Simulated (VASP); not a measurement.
Crystal: Tb4S.

```
CELL_PARAMETERS angstrom
-3.58336 3.58336 2.80167
3.58336 -3.58336 2.80167
3.58336 3.58336 -2.80167
ATOMIC_POSITIONS crystal
Tb 0.77104 0.77104 0.54209
Tb 0.22896 0.22896 0.45791
Tb 0.77104 0.22896 0.00000
Tb 0.22896 0.77104 0.00000
S 0.50000 0.50000 0.00000
```

The cell was generated, and may not be a known phase.

| Item | Value |
| --- | --- |
| Program | VASP 6.6.1 |
| Task | relaxation of cell and atoms |
| Functional | PBE |
| Potentials or basis | VASP PAW PBE potentials, release 64 (Tb_3, S), 4f in core |
| Cutoff | 500 eV |
| k mesh | 4 × 4 × 4 |
| Occupations | gaussian, width 0.1 eV |
| Spin | no spin polarisation |

At the start: pressure 3.8 GPa; volume 28.78 Å³/atom.

Problem. Where does the relaxation end?

Solution. Over 10 steps the energy falls by 263.7 meV/atom and the volume is 34.59 Å³/atom (+20.2 %); space group I4/mmm (No. 139, to 0.1 Å) before and after.

The path:
| step | energy change (eV) | largest force (eV/Å) | pressure (GPa) | volume (Å³) |
| --- | --- | --- | --- | --- |
| 1 | 0.0000 | 0.5383 | 3.78 | 143.90 |
| 2 | -0.9959 | 0.9607 | 0.71 | 157.50 |
| 3 | -1.0554 | 0.9244 | 0.36 | 160.79 |
| 4 | -1.0564 | 0.8640 | -0.05 | 167.18 |
| 5 | -1.0729 | 0.8925 | 0.09 | 164.03 |
| 6 | -1.2140 | 0.4953 | 0.35 | 166.28 |
| 7 | -1.2765 | 0.0199 | 0.83 | 168.93 |
| 8 | -1.3116 | 0.1003 | -0.56 | 175.45 |
| 9 | -1.3124 | 0.0865 | -0.38 | 174.56 |
| 10 | -1.3185 | 0.0004 | -0.10 | 172.97 |

Final structure:
```
Tb S
1.0
    -3.60251    3.60251    3.33201
     3.60251   -3.60251    3.33201
     3.60251    3.60251   -3.33201
Tb S
4 1
Direct
  0.75418 0.75418 0.50836
  0.24582 0.24582 0.49164
  0.75418 0.24582 0.00000
  0.24582 0.75418 0.00000
  0.50000 0.50000 0.00000
```

Caveat: the volume moved by over 15 % at a fixed basis, so the end points are rough; the run has no spin polarisation.

The PBE cell relaxation behind this (5 atoms in its input) took 10 min (wall time) on one MPI rank of AMD EPYC 7R43 (Zen 3). Launch command: `mpirun -np 1 vasp_std > vasp.out`. The host was shared with other jobs, which can slow a run.
